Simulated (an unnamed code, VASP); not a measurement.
Cd in VASP and in the unnamed code

INCAR

```
PREC = Accurate
ENCUT = 500
EDIFF = 1E-7
ISMEAR = 0
SIGMA = 0.1
LREAL = F
LASPH = T
NELM = 120
ALGO = Normal
ISIF = 3
LWAVE = F
LCHARG = F
GGA = PE
IBRION = 2
NSW = 80
EDIFFG = -0.05
GGA_COMPAT = F
NELMIN = 4
```

Contents of KPOINTS:

```
Automatic mesh
0
Gamma
  8 8 8
```

Contents of POSCAR:

```
Cd
1.0
    0.0000000000      1.9457656787      1.9457656787
    1.9457656787      0.0000000000      1.9457656787
    1.9457656787      1.9457656787      0.0000000000
Cd
1
Direct
    0.0000000000      0.0000000000      0.0000000000
```

Input for the unnamed code:

```yaml
crystal:
  lattice:
    - [0.0, 1.9457656737, 1.9457656737]
    - [1.9457656737, 0.0, 1.9457656737]
    - [1.9457656737, 1.9457656737, 0.0]
  atoms:
    - { symbol: Cd, position: [0.0, 0.0, 0.0] }
basis:
  ecutwfc: 420
kpoints:
  mp_grid: { grid: [8, 8, 8] }
hamiltonian:
  xc: pbe
scf:
  occupations: { method: gaussian, width: 0.1 }
output:
  forces: true
  stress: true
  eigenvalues: true
relax:
  adjacent_minimum: "off"
  f_tol: 0.05
  max_steps: 60
  cell: { stress_tol: 0.5 }
```

Alike in both runs: task relaxation of cell and atoms; functional PBE; k mesh 8 × 8 × 8; occupations gaussian, width 0.1 eV; no spin polarisation.

|  | VASP | unnamed code |
| --- | --- | --- |
| version | VASP 6.6.1 | unnamed code |
| potentials or method | VASP PAW PBE potentials, release 64 (Cd), cutoff 500 eV | scalar-relativistic, plane waves, PAW |
| valence electrons in the cell | 12 | 20 |

```tsv
	VASP	unnamed code	unnamed code less VASP
gap on the k mesh at the Fermi level, each at its own relaxed structure (eV)	none	none	-
relaxed volume (Å³/atom)	22.35	22.82	+0.476
relaxed cell length with the largest relative difference (Å)	3.162	3.184	+0.0223
```

A gap of «none» marks a metal or a gap that the smearing closes. VASP's potentials hold 12 valence electrons a cell and the unnamed code's 20, so a difference there can come from the potentials and not from the codes.

Noted on VASP's run: the volume moved by over 15 %.

Cost of the runs:

- unnamed code: 7.9 s of wall time on 1 thread of an AMD EPYC 7R43 (Zen 3), started by `dft run input.yaml --threads 1 --pin off --max-ram 2560MiB --backend cpu --events-out ev --progress --plain --runs-dir out`.

Each run was timed once on a shared host, so it is rough. The unnamed code's time covers its whole relaxation, of 9 steps. The unnamed code was a development build. These times show the scale of the cost.
